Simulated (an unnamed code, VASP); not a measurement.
AlGaN2 in VASP and in the unnamed code

```
Al Ga N
1.0
     3.09376    0.00000    0.00000
     0.00000    3.09376    0.00000
     0.00000    0.00000    4.35748
Al Ga N
1 1 2
Cartesian
  1.5469 1.5469 2.1787
  0.0000 0.0000 0.0000
  1.5469 0.0000 3.2170
  0.0000 1.5469 1.1405
```

Change from the starting cell: strain -0.015 along x and y, -0.015 along z, atoms carried along.

Alike in both runs: task single point; functional LDA; k mesh 8 × 8 × 6; occupations gaussian, width 0.05 eV; no spin polarisation.

|  | VASP | unnamed code |
| --- | --- | --- |
| version | VASP 6.6.1 | unnamed code |
| potentials or method | VASP PAW LDA potentials, release 64 (Al, Ga_d, N_h) | scalar-relativistic, plane waves, PAW |
| plane-wave cutoff (eV) | 1330 | 420 |
| valence electrons in the cell | 26 | 26 |

```tsv
	VASP	unnamed code	unnamed code less VASP
gap on the k mesh at the Fermi level (eV)	3.21	3.20	-0.013
least direct gap on the mesh (eV)	3.21	3.20	-0.013
pressure (GPa)	5.1	4.3	-0.85
traceless stress, the component that is largest in VASP (GPa)	-0.22	-0.22	-0.007
rms of the force components (eV/Å)	0.071	0.083	+0.0112
```

LDA's correlation is that of Perdew and Zunger in VASP and of Perdew and Wang (1992) in the unnamed code. Atom by atom the forces differ by 0.011 eV/Å (rms over components).

How long it took:

- unnamed code: 5.9 s of wall time on 1 thread of an AMD EPYC (Zen 3), started by `dft run input.yaml --threads 1 --pin off --max-ram 2560MiB --backend cpu --events-out ev --progress --plain --runs-dir out`.

Each run was timed once on a shared host, so it is rough. A run may also have computed things that aren't shown. The unnamed code was a development build. These times show the scale of the cost.
